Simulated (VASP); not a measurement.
# GaN (P6_3mc) in VASP: relaxation of cell and atoms with r2SCAN

Aim: the relaxation of cell and atoms of GaN with r2SCAN.

Everything below comes from runs of VASP 6.6.1. Logs are shortened: lines on timing, memory, paths and dates and some standing lists are left out, and cuts for length are marked.

### 1 The cell of the first run

It takes space group P6_3mc (No. 186, hexagonal). Conventional cell: a = 3.189 Å, b = 3.189 Å, c = 5.192 Å, α = 90.00°, β = 90.00°, γ = 120.00°. Within 2.6 Å of Ga (site symmetry 3m) lie 4 N at 1.95 to 1.96 Å. N (site symmetry 3m) has 4 Ga at 1.95 to 1.96 Å within 2.6 Å.

### 2 Relaxation of cell and atoms, r2SCAN

POSCAR

```
GaN
1.0
    3.1889304000      0.0000000000      0.0000000000
   -1.5944652000      2.7616947400      0.0000000000
    0.0000000000      0.0000000000      5.1923572500
Ga N
2 2
Direct
    0.6666666700      0.3333333300      0.4990837100
    0.3333333300      0.6666666700      0.9990837100
    0.6666666700      0.3333333300      0.8759162900
    0.3333333300      0.6666666700      0.3759162900
```

INCAR.step1

```
  ALGO = Normal
  EDIFF = 1E-4
  ENCUT = 600
  GGA = PE
  ISMEAR = 0
  LASPH = True
  LCHARG = False
  LREAL = False
  LWAVE = True
  NELM = 80
  PREC = Accurate
  SIGMA = 0.02
```

INCAR.step2

```
  ALGO = Normal
  EDIFF = 1E-6
  EDIFFG = -0.002
  ENCUT = 600
  IBRION = 2
  ISIF = 3
  ISMEAR = 0
  ISTART = 1
  LASPH = True
  LCHARG = False
  LMIXTAU = True
  LREAL = False
  LWAVE = False
  METAGGA = R2SCAN
  NELM = 80
  NSW = 100
  PREC = Accurate
  SIGMA = 0.02
```

KPOINTS

```
k-points
0
Gamma
  12 12 6
```

Potentials or basis: VASP PAW PBE potentials, release 64 (Ga_d, N).

Command:

```sh
> cat potpaw_PBE.64/Ga_d/POTCAR potpaw_PBE.64/N/POTCAR > POTCAR
> cp INCAR.step1 INCAR
> mpirun -np 1 vasp_std > vasp.out
> cp INCAR.step2 INCAR
> mpirun -np 1 vasp_std > vasp.out
```

OUTCAR:

```text
EDIFF = 1E-6
   EDIFFG = -0.002
   ENCUT = 600
   IBRION = 2
   ISIF = 3
   ISMEAR = 0
   ISTART = 1
   LASPH = True
   LREAL = False
   METAGGA = R2SCAN
   NELM = 80
   NSW = 100
   PREC = Accurate

 ion  position               nearest neighbor table
   1  0.667  0.333  0.499-   4 1.95   4 1.95   4 1.95   3 1.96
   2  0.333  0.667  0.999-   3 1.95   3 1.95   3 1.95   4 1.96
   3  0.667  0.333  0.876-   2 1.95   2 1.95   2 1.95   1 1.96
   4  0.333  0.667  0.376-   1 1.95   1 1.95   1 1.95   2 1.96

  LATTYP: Found a hexagonal cell.
 ALAT       =     3.1889304000
 C/A-ratio  =     1.6282441442

  Lattice vectors:

 A1 = (   3.1889304000,   0.0000000000,   0.0000000000)
 A2 = (  -1.5944652000,   2.7616947400,   0.0000000000)
 A3 = (   0.0000000000,   0.0000000000,   5.1923572500)

Analysis of symmetry for initial positions (statically):
=====================================================================
 Subroutine PRICEL returns:
 Original cell was already a primitive cell.

 Routine SETGRP: Setting up the symmetry group for a
 hexagonal supercell.

 Subroutine GETGRP returns: Found 12 space group operations
 (whereof  6 operations were pure point group operations)
 out of a pool of 24 trial point group operations.

The static configuration has the point symmetry C_3v.
 The point group associated with its full space group is C_6v.

Analysis of symmetry for dynamics (positions and initial velocities):
=====================================================================
 Subroutine PRICEL returns:
 Original cell was already a primitive cell.

 Routine SETGRP: Setting up the symmetry group for a
 hexagonal supercell.

 Subroutine GETGRP returns: Found 12 space group operations
 (whereof  6 operations were pure point group operations)
 out of a pool of 24 trial point group operations.

The dynamic configuration has the point symmetry C_3v.
 The point group associated with its full space group is C_6v.

 Subroutine INISYM returns: Found 12 space group operations
 (whereof  6 operations are pure point group operations),
 and found     1 'primitive' translations

----------------------------------------------------------------------------------------

                                     Primitive cell

  volume of cell :      45.7283

  direct lattice vectors                    reciprocal lattice vectors
     3.188930400  0.000000000  0.000000000     0.313584768  0.181048250  0.000000000
    -1.594465200  2.761694740  0.000000000     0.000000000  0.362096500  0.000000000
     0.000000000  0.000000000  5.192357250     0.000000000  0.000000000  0.192590754

  length of vectors
     3.188930400  3.188930402  5.192357250     0.362096500  0.362096500  0.192590754

  position of ions in fractional coordinates (direct lattice)
     0.666666670  0.333333330  0.499083710
     0.333333330  0.666666670  0.999083710
     0.666666670  0.333333330  0.875916290
     0.333333330  0.666666670  0.375916290

  ion indices of the primitive-cell ions
   primitive index   ion index
                 1           1
                 2           2
                 3           3
                 4           4

----------------------------------------------------------------------------------------

 KPOINTS: k-points

Automatic generation of k-mesh.
 Grid dimensions read from file:
 generate k-points for:   12   12    6

 Generating k-lattice:

  Cartesian coordinates                     Fractional coordinates (reciprocal lattice)
     0.026132064  0.015087354  0.000000000     0.083333333  0.000000000  0.000000000
     0.000000000  0.030174708  0.000000000     0.000000000  0.083333333  0.000000000
     0.000000000  0.000000000  0.032098459     0.000000000  0.000000000  0.166666667

  Length of vectors
     0.030174708  0.030174708  0.032098459

  Shift w.r.t. Gamma in fractional coordinates (k-lattice)
     0.000000000  0.000000000  0.000000000

 Subroutine IBZKPT returns following result:
 ===========================================

 Found     76 irreducible k-points:

 Following reciprocal coordinates:
            Coordinates               Weight
  0.000000  0.000000  0.000000      1.000000
  0.083333  0.000000  0.000000      6.000000
  0.166667 -0.000000  0.000000      6.000000
  0.250000  0.000000  0.000000      6.000000
  0.333333  0.000000  0.000000      6.000000
  0.416667  0.000000  0.000000      6.000000
[... 16 lines left out ...]
  0.250000  0.000000  0.166667     12.000000
  0.333333  0.000000  0.166667     12.000000
 [... further k-points ...]
   k-points           NKPTS =     76   k-points in BZ     NKDIM =     76   number of bands    NBANDS=     22
   number of dos      NEDOS =    301   number of ions     NIONS =      4
   total plane-waves  NPLWV =  32928
   dimension x,y,z NGX =    28 NGY =   28 NGZ =   42
   dimension x,y,z NGXF=    56 NGYF=   56 NGZF=   84
   ions per type =               2   2
   NGX,Y,Z   is equivalent  to a cutoff of  14.60, 14.60, 13.45 a.u.
   NGXF,Y,Z  is equivalent  to a cutoff of  29.19, 29.19, 26.89 a.u.
 SYSTEM =  unknown system
   PREC   = accura    normal or accurate (medium, high low for compatibility)
   ISTART =      1    job   : 0-new  1-cont  2-samecut
   ICHARG =      0    charge: 1-file 2-atom 10-const
   ISPIN  =      1    spin polarized calculation?
   LNONCOLLINEAR =      F non collinear calculations
   LSORBIT =      F    spin-orbit coupling
   LASPH  =      T    aspherical Exc in radial PAW
   ENCUT  =  600.0 eV  44.10 Ry    6.64 a.u.   6.37  6.37 10.37*2*pi/ulx,y,z
   NELM   =     80;   NELMIN=  2; NELMDL=  0     # of ELM steps
   EDIFF  = 0.1E-05   stopping-criterion for ELM
   LREAL  =      F    real-space projection
   EDIFFG = -.2E-02   stopping-criterion for IOM
   NSW    =    100    number of steps for IOM
   IBRION =      2    ionic relax: 0-MD 1-quasi-New 2-CG
   NFREE  =      1    steps in history (QN), initial steepest desc. (CG)
   ISIF   =      3    stress and relaxation
   ISYM   =      2    0-nonsym 1-usesym 2-fastsym
   POTIM  = 0.5000    time-step for ionic-motion
   TEBEG  =    0.0;   TEEND  =   0.0 temperature during run
   PSTRESS=    0.0 pullay stress
   NELECT =      36.0000    total number of electrons
   NUPDOWN=      -1.0000    fix difference up-down
   EMIN   =  10.00;   EMAX   =-10.00  energy-range for DOS
   EFERMI =   0.00;   METHOD = LEGACY
   ISMEAR =     0;   SIGMA  =   0.02  broadening in eV -4-tet -1-fermi 0-gaus
   EFERMI_NEDOS =   21; number of points for ismear=-14 and -15
   IALGO  =     38    algorithm
   IMIX   =      4    mixing-type and parameters
     AMIX     =   0.40;   BMIX     =  1.00
     AMIX_MAG =   1.60;   BMIX_MAG =  1.00
  volume/ion in A,a.u.               =      11.43        77.15
  Fermi-wavevector in a.u.,A,eV,Ry     =   1.511636  2.856578 31.089905  2.285044
  Thomas-Fermi vector in A             =   2.621667
   LORBIT       =      0    0 simple, 1 ext, 2 COOP (PROOUT), +10 PAW based schemes
   METAGGA = R2SCAN    functional components
   LHFCALC =     F    Hartree Fock is set to
   AEXX    =    0.0000 exact exchange contribution
   IVDW    =     0    specifies the selected vdW correction
   LEPSILON=     F    determine dielectric tensor
   LRPA    =     F    only Hartree local field effects (RPA)
 conjugate gradient relaxation of ions
 non-spin polarized calculation
 Gauss-broadening in eV      SIGMA  =   0.02
  energy-cutoff  :      600.00
  volume of cell :       45.73
 maximum number of plane-waves:      1550
 NGX is ok and might be reduce to    28

--------------------------------------- Ionic step        1  -------------------------------------------

 number of electron      35.9999997 magnetization

 Free energy of the ion-electron system (eV)
  ---------------------------------------------------
  ext. energy  EPLUGINS =         0.00000000
  ---------------------------------------------------
  free energy    TOTEN  =       -43.82363018 eV

  energy without entropy =      -43.82363018  energy(sigma->0) =      -43.82363018

------------------------ aborting loop because EDIFF is reached ----------------------------------------

  FORCE on cell =-STRESS in cart. coord.  units (eV):
  Direction    XX          YY          ZZ          XY          YZ          ZX
  --------------------------------------------------------------------------------------
  -------------------------------------------------------------------------------------
  Total        0.0001271      0.0001271      0.0337270      0.0000000      0.0000000     -0.0000000
  in kB        0.0044533      0.0044533      1.1816877      0.0000000      0.0000000     -0.0000000
  external PRESSURE =       0.3968648 kB  Pullay stress =       0.0000000 kB
[... 251 lines left out ...]
  energy  without entropy=      -43.8236334798  energy(sigma->0) =      -43.82363348

--------------------------------------- Ionic step        8  -------------------------------------------

 number of electron      35.9999997 magnetization

 Free energy of the ion-electron system (eV)
  ---------------------------------------------------
  ext. energy  EPLUGINS =         0.00000000
  ---------------------------------------------------
  free energy    TOTEN  =       -43.82363348 eV

  energy without entropy =      -43.82363348  energy(sigma->0) =      -43.82363348

 E-fermi :   5.1727     XC(G=0): -12.6299

 val. band max:        5.0396436709   @ k =   0.0000   0.0000   0.0000
 cond. band min:       7.3434343223   @ k =   0.0000   0.0000   0.0000
 fundamental gap:      2.3037906514
 Fermi energy:         5.1726588594

 k-point     1 :       0.0000    0.0000    0.0000
  band No.  band energies     occupation
      1     -11.7240      2.00000
      2     -10.7355      2.00000
      3      -8.7860      2.00000
      4      -8.7710      2.00000
      5      -8.7710      2.00000
      6      -8.7038      2.00000
[... 574 lines left out ...]
      6      -8.5570      2.00000
[... 14 lines left out ...]
     21      12.6170      0.00000
     22      13.9562      0.00000

 [... further k-points ...]

------------------------ aborting loop because EDIFF is reached ----------------------------------------

  FORCE on cell =-STRESS in cart. coord.  units (eV):
  Direction    XX          YY          ZZ          XY          YZ          ZX
  --------------------------------------------------------------------------------------
  -------------------------------------------------------------------------------------
  Total       -0.0046588     -0.0046588     -0.0012830      0.0000000     -0.0000000      0.0000000
  in kB       -0.1631727     -0.1631727     -0.0449355      0.0000000     -0.0000000      0.0000000
  external PRESSURE =      -0.1237603 kB  Pullay stress =       0.0000000 kB
[... 19 lines left out ...]
  FREE ENERGIE OF THE ION-ELECTRON SYSTEM (eV)
  ---------------------------------------------------
  free  energy   TOTEN  =       -43.8236334770 eV

  energy  without entropy=      -43.8236334770  energy(sigma->0) =      -43.82363348

 reached required accuracy - stopping structural energy minimisation
```

Wall time 32 min (1 thread of AMD EPYC (Zen 3), shared host); peak memory 0.22 GiB.

What came out:

```yaml
Free_energy: -43.8236 eV
Relaxed_volume: 11.44 Å³/atom
Relaxed_cell: a = 3.189 Å, b = 3.189 Å, c = 5.194 Å, α = 90.00°, β = 90.00°, γ = 120.00°
Space_group_after_relaxing_to_0.1_Å: P6_3mc (No. 186)
Energy_gained_by_relaxing: 0.0 meV/atom
Ionic_steps: 8
Pressure_after_relaxing: 0.0 GPa
Band_gap_on_the_k_mesh: 2.30 eV
```

Final structure:
```cif
data_structure
_symmetry_space_group_name_H-M 'P 1'
_symmetry_Int_Tables_number 1
_cell_length_a 3.1889
_cell_length_b 3.1889
_cell_length_c 5.1942
_cell_angle_alpha 90.000
_cell_angle_beta 90.000
_cell_angle_gamma 120.000
_cell_volume 45.74
loop_
_atom_site_label
_atom_site_type_symbol
_atom_site_fract_x
_atom_site_fract_y
_atom_site_fract_z
_atom_site_occupancy
Ga1 Ga 0.66667 0.33333 0.49910 1
Ga2 Ga 0.33333 0.66667 0.99910 1
N1 N 0.66667 0.33333 0.87590 1
N2 N 0.33333 0.66667 0.37590 1
```

Levels at points of the mesh, in eV from the valence-band top:
```
           k point  band 14  band 15  band 16  band 17  band 18  band 19  band 20  band 21  band 22
(0.00, 0.00, 0.00)    -1.06    -1.06    -0.04     0.00     0.00     2.30     4.78     9.92    10.56
(0.50, 0.00, 0.00)    -5.37    -4.27    -2.81    -2.22    -1.03     5.56     6.09     6.53     9.30
(0.00, 0.00, 0.50)    -3.92    -0.54    -0.54    -0.54    -0.54     4.73     4.73     9.14     9.14
(0.50, 0.00, 0.50)    -6.69    -1.99    -1.99    -1.94    -1.94     4.87     4.87     8.38     8.38
```

Caveat: the PAW data sets were made with another functional, which shifts forces and pressure a little.
